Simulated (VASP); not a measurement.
# Ag3HO (Pm-3m) in VASP: single point with LDA

Aim: the single point of Ag3HO with LDA.

Everything below comes from runs of VASP 6.6.1. Logs are shortened: lines on timing, memory, paths and dates and some standing lists are left out, and cuts for length are marked.

**1. The cell of the first run**

Symmetry: Pm-3m, No. 221, cubic system. Conventional cell: a = 5.000 Å, b = 5.000 Å, c = 5.000 Å, α = 90.00°, β = 90.00°, γ = 90.00°. O (site symmetry m-3m) has 12 Ag at 3.54 Å and 8 H at 4.33 Å within 4.6 Å. H (site symmetry m-3m) has 6 Ag at 2.50 Å within 3.3 Å. Ag (site symmetry 4/mmm) has 2 H at 2.50 Å within 3.3 Å.

**2. Single point, LDA**

INCAR reads:

```
PREC = Accurate
ENCUT = 520
EDIFF = 1E-6
ISMEAR = 0
SIGMA = 0.05
LREAL = F
LASPH = T
NELM = 60
ALGO = Normal
ISIF = 2
LWAVE = F
LCHARG = F
NBANDS = 28
```

KPOINTS reads:

```
regular mesh
0
Gamma
  4 4 4
```

POSCAR reads:

```
Ag3HO
1.0
    5.0000000000      0.0000000000      0.0000000000
    0.0000000000      5.0000000000      0.0000000000
    0.0000000000      0.0000000000      5.0000000000
O H Ag
1 1 3
Direct
    0.0000000000      0.0000000000      0.0000000000
    0.5000000000      0.5000000000      0.5000000000
    0.5000000000      0.5000000000      0.0000000000
    0.5000000000      0.0000000000      0.5000000000
    0.0000000000      0.5000000000      0.5000000000
```

Potentials or basis: VASP PAW LDA potentials, release 64 (O, H, Ag).

Run with:

```console
$ cat potpaw_LDA.64/O/POTCAR potpaw_LDA.64/H/POTCAR potpaw_LDA.64/Ag/POTCAR > POTCAR
$ mpirun -np 1 vasp_std > vasp.out
```

OUTCAR:

```text
PREC = Accurate
   ENCUT = 520
   EDIFF = 1E-6
   ISMEAR = 0
   LREAL = F
   LASPH = T
   NELM = 60
   ISIF = 2

 ion  position               nearest neighbor table
   1  0.000  0.000  0.000-
   2  0.500  0.500  0.500-
   3  0.500  0.500  0.000-   4 3.54   5 3.54   4 3.54   5 3.54   4 3.54   4 3.54   5 3.54   5 3.54

   4  0.500  0.000  0.500-   3 3.54   5 3.54   3 3.54   3 3.54   5 3.54   3 3.54   5 3.54   5 3.54

   5  0.000  0.500  0.500-   3 3.54   4 3.54   3 3.54   4 3.54   3 3.54   4 3.54   3 3.54   4 3.54

  LATTYP: Found a simple cubic cell.
 ALAT       =     5.0000000000

  Lattice vectors:

 A1 = (   5.0000000000,   0.0000000000,   0.0000000000)
 A2 = (   0.0000000000,   5.0000000000,   0.0000000000)
 A3 = (   0.0000000000,   0.0000000000,   5.0000000000)

Analysis of symmetry for initial positions (statically):
=====================================================================
 Subroutine PRICEL returns:
 Original cell was already a primitive cell.

 Routine SETGRP: Setting up the symmetry group for a
 simple cubic supercell.

 Subroutine GETGRP returns: Found 48 space group operations
 (whereof 48 operations were pure point group operations)
 out of a pool of 48 trial point group operations.

The static configuration has the point symmetry O_h .

Analysis of symmetry for dynamics (positions and initial velocities):
=====================================================================
 Subroutine PRICEL returns:
 Original cell was already a primitive cell.

 Routine SETGRP: Setting up the symmetry group for a
 simple cubic supercell.

 Subroutine GETGRP returns: Found 48 space group operations
 (whereof 48 operations were pure point group operations)
 out of a pool of 48 trial point group operations.

The dynamic configuration has the point symmetry O_h .

 Subroutine INISYM returns: Found 48 space group operations
 (whereof 48 operations are pure point group operations),
 and found     1 'primitive' translations

----------------------------------------------------------------------------------------

                                     Primitive cell

  volume of cell :     125.0000

  direct lattice vectors                    reciprocal lattice vectors
     5.000000000  0.000000000  0.000000000     0.200000000  0.000000000  0.000000000
     0.000000000  5.000000000  0.000000000     0.000000000  0.200000000  0.000000000
     0.000000000  0.000000000  5.000000000     0.000000000  0.000000000  0.200000000

  length of vectors
     5.000000000  5.000000000  5.000000000     0.200000000  0.200000000  0.200000000

  position of ions in fractional coordinates (direct lattice)
     0.000000000  0.000000000  0.000000000
     0.500000000  0.500000000  0.500000000
     0.500000000  0.500000000  0.000000000
     0.500000000  0.000000000  0.500000000
     0.000000000  0.500000000  0.500000000

  ion indices of the primitive-cell ions
   primitive index   ion index
                 1           1
                 2           2
                 3           3
                 4           4
                 5           5

----------------------------------------------------------------------------------------

 KPOINTS: regular mesh

Automatic generation of k-mesh.
 Grid dimensions read from file:
 generate k-points for:    4    4    4

 Generating k-lattice:

  Cartesian coordinates                     Fractional coordinates (reciprocal lattice)
     0.050000000  0.000000000  0.000000000     0.250000000  0.000000000  0.000000000
     0.000000000  0.050000000  0.000000000     0.000000000  0.250000000  0.000000000
     0.000000000  0.000000000  0.050000000     0.000000000  0.000000000  0.250000000

  Length of vectors
     0.050000000  0.050000000  0.050000000

  Shift w.r.t. Gamma in fractional coordinates (k-lattice)
     0.000000000  0.000000000  0.000000000

 Subroutine IBZKPT returns following result:
 ===========================================

 Found     10 irreducible k-points:

 Following reciprocal coordinates:
            Coordinates               Weight
  0.000000  0.000000  0.000000      1.000000
  0.250000  0.000000  0.000000      6.000000
  0.500000  0.000000  0.000000      3.000000
  0.250000  0.250000  0.000000     12.000000
  0.500000  0.250000  0.000000     12.000000
  0.500000  0.500000  0.000000      3.000000
  0.250000  0.250000  0.250000      8.000000
  0.500000  0.250000  0.250000     12.000000
  0.500000  0.500000  0.250000      6.000000
  0.500000  0.500000  0.500000      1.000000
   k-points           NKPTS =     10   k-points in BZ     NKDIM =     10   number of bands    NBANDS=     28
   number of dos      NEDOS =    301   number of ions     NIONS =      5
   total plane-waves  NPLWV =  64000
   dimension x,y,z NGX =    40 NGY =   40 NGZ =   40
   dimension x,y,z NGXF=    80 NGYF=   80 NGZF=   80
   ions per type =               1   1   3
   NGX,Y,Z   is equivalent  to a cutoff of  13.30, 13.30, 13.30 a.u.
   NGXF,Y,Z  is equivalent  to a cutoff of  26.60, 26.60, 26.60 a.u.
 SYSTEM =  unknown system
   PREC   = accura    normal or accurate (medium, high low for compatibility)
   ISTART =      0    job   : 0-new  1-cont  2-samecut
   ICHARG =      2    charge: 1-file 2-atom 10-const
   ISPIN  =      1    spin polarized calculation?
   LNONCOLLINEAR =      F non collinear calculations
   LSORBIT =      F    spin-orbit coupling
   LASPH  =      T    aspherical Exc in radial PAW
   ENCUT  =  520.0 eV  38.22 Ry    6.18 a.u.   9.30  9.30  9.30*2*pi/ulx,y,z
   NELM   =     60;   NELMIN=  2; NELMDL= -5     # of ELM steps
   EDIFF  = 0.1E-05   stopping-criterion for ELM
   LREAL  =      F    real-space projection
   EDIFFG = 0.1E-04   stopping-criterion for IOM
   NSW    =      0    number of steps for IOM
   IBRION =     -1    ionic relax: 0-MD 1-quasi-New 2-CG
   NFREE  =      0    steps in history (QN), initial steepest desc. (CG)
   ISIF   =      2    stress and relaxation
   ISYM   =      2    0-nonsym 1-usesym 2-fastsym
   POTIM  = 0.5000    time-step for ionic-motion
   TEBEG  =    0.0;   TEEND  =   0.0 temperature during run
   PSTRESS=    0.0 pullay stress
   NELECT =      40.0000    total number of electrons
   NUPDOWN=      -1.0000    fix difference up-down
   EMIN   =  10.00;   EMAX   =-10.00  energy-range for DOS
   EFERMI =   0.00;   METHOD = LEGACY
   ISMEAR =     0;   SIGMA  =   0.05  broadening in eV -4-tet -1-fermi 0-gaus
   EFERMI_NEDOS =   21; number of points for ismear=-14 and -15
   IALGO  =     38    algorithm
   IMIX   =      4    mixing-type and parameters
     AMIX     =   0.40;   BMIX     =  1.00
     AMIX_MAG =   1.60;   BMIX_MAG =  1.00
  volume/ion in A,a.u.               =      25.00       168.71
  Fermi-wavevector in a.u.,A,eV,Ry     =   1.119760  2.116039 17.059825  1.253862
  Thomas-Fermi vector in A             =   2.256401
   LORBIT       =      0    0 simple, 1 ext, 2 COOP (PROOUT), +10 PAW based schemes
   GGA     = CA    functional components
   LHFCALC =     F    Hartree Fock is set to
   AEXX    =    0.0000 exact exchange contribution
   IVDW    =     0    specifies the selected vdW correction
   LEPSILON=     F    determine dielectric tensor
   LRPA    =     F    only Hartree local field effects (RPA)
 non-spin polarized calculation
 Gauss-broadening in eV      SIGMA  =   0.05
  energy-cutoff  :      520.00
  volume of cell :      125.00
 maximum number of plane-waves:      3407
 NGX is ok and might be reduce to    40
   NGX = 19   NGY = 19   NGZ = 19

 number of electron      40.0000007 magnetization

 Free energy of the ion-electron system (eV)
  ---------------------------------------------------
  ext. energy  EPLUGINS =         0.00000000
  ---------------------------------------------------
  free energy    TOTEN  =       -12.72298813 eV

  energy without entropy =      -12.71945368  energy(sigma->0) =      -12.72122091

 E-fermi :   0.2823     XC(G=0):  -8.8687

 val. band max:        0.2563981458   @ k =   0.5000   0.5000   0.0000
 cond. band min:       0.2923015384   @ k =   0.5000   0.0000   0.0000
 fundamental gap:      0.0359033926
 Fermi energy:         0.2822652766

 k-point     1 :       0.0000    0.0000    0.0000
  band No.  band energies     occupation
      1     -14.1066      2.00000
      2      -5.2859      2.00000
      3      -3.3136      2.00000
      4      -3.3136      2.00000
      5      -3.3136      2.00000
      6      -3.0195      2.00000
[... 20 lines left out ...]
     27       8.9469      0.00000
     28       8.9469      0.00000

 k-point     2 :       0.2500    0.0000    0.0000
  band No.  band energies     occupation
      1     -14.1033      2.00000
      2      -5.0726      2.00000
      3      -3.2932      2.00000
      4      -3.2131      2.00000
      5      -3.2131      2.00000
      6      -3.0151      2.00000
[... 20 lines left out ...]
     27       7.5824      0.00000
     28       8.0405      0.00000

 k-point     3 :       0.5000    0.0000    0.0000
  band No.  band energies     occupation
      1     -14.1002      2.00000
      2      -4.8079      2.00000
      3      -3.2714      2.00000
      4      -3.0282      2.00000
      5      -2.9687      2.00000
      6      -2.9687      2.00000
[... 20 lines left out ...]
     27       7.1670      0.00000
     28       7.1670      0.00000

 k-point     4 :       0.2500    0.2500    0.0000
  band No.  band energies     occupation
      1     -14.1006      2.00000
      2      -4.8437      2.00000
      3      -3.2412      2.00000
      4      -3.1812      2.00000
      5      -3.1472      2.00000
      6      -2.9456      2.00000
[... 144 lines left out ...]
     27       7.6459      0.00000
     28       8.3923      0.00000

 k-point     9 :       0.5000    0.5000    0.2500
  band No.  band energies     occupation
      1     -14.0944      2.00000
      2      -3.8705      2.00000
      3      -3.2962      2.00000
      4      -3.2962      2.00000
      5      -3.1215      2.00000
      6      -2.9468      2.00000
[... 20 lines left out ...]
     27       7.5272      0.00000
     28      10.2983      0.00000

 k-point    10 :       0.5000    0.5000    0.5000
  band No.  band energies     occupation
      1     -14.0931      2.00000
      2      -3.3854      2.00000
      3      -3.3854      2.00000
      4      -3.3854      2.00000
      5      -2.9924      2.00000
      6      -2.9622      2.00000
[... 20 lines left out ...]
     27       8.1241      0.00000
     28       9.4553      0.00000

------------------------ aborting loop because EDIFF is reached ----------------------------------------

  FORCE on cell =-STRESS in cart. coord.  units (eV):
  Direction    XX          YY          ZZ          XY          YZ          ZX
  --------------------------------------------------------------------------------------
  -------------------------------------------------------------------------------------
  Total      -11.3060540    -11.3060540    -11.3060540      0.0000000      0.0000000     -0.0000000
  in kB     -144.9144270   -144.9144270   -144.9144270      0.0000000      0.0000000     -0.0000000
  external PRESSURE =    -144.9144270 kB  Pullay stress =       0.0000000 kB

 VOLUME and BASIS-vectors are now :
 -----------------------------------------------------------------------------
  energy-cutoff  :      520.00
  volume of cell :      125.00
      direct lattice vectors                 reciprocal lattice vectors
     5.000000000  0.000000000  0.000000000     0.200000000  0.000000000  0.000000000
     0.000000000  5.000000000  0.000000000     0.000000000  0.200000000  0.000000000
     0.000000000  0.000000000  5.000000000     0.000000000  0.000000000  0.200000000

 POSITION                                       TOTAL-FORCE (eV/Angst)
 -----------------------------------------------------------------------------------
      0.00000      0.00000      0.00000         0.000000      0.000000      0.000000
      2.50000      2.50000      2.50000         0.000000      0.000000      0.000000
      2.50000      2.50000      0.00000         0.000000      0.000000      0.000000
      2.50000      0.00000      2.50000         0.000000      0.000000      0.000000
      0.00000      2.50000      2.50000         0.000000      0.000000      0.000000
 -----------------------------------------------------------------------------------
    total drift:                               -0.000000     -0.000000     -0.000000

  FREE ENERGIE OF THE ION-ELECTRON SYSTEM (eV)
  ---------------------------------------------------
  free  energy   TOTEN  =       -12.7229881340 eV

  energy  without entropy=      -12.7194536764  energy(sigma->0) =      -12.72122091
```

Run time: 45 s. Hardware: 1 thread of AMD EPYC 7R43 (Zen 3), shared host; peak memory 0.17 GiB.

Results:

```yaml
Free_energy: -12.7230 eV
Pressure: -14.5 GPa
Band_gap_on_the_k_mesh: 0.04 eV (least direct gap 0.14 eV)
```

Caveat: the cell stands under tension; semilocal functionals underestimate gaps, and a narrow one can read as zero. A k mesh can miss the band edges.
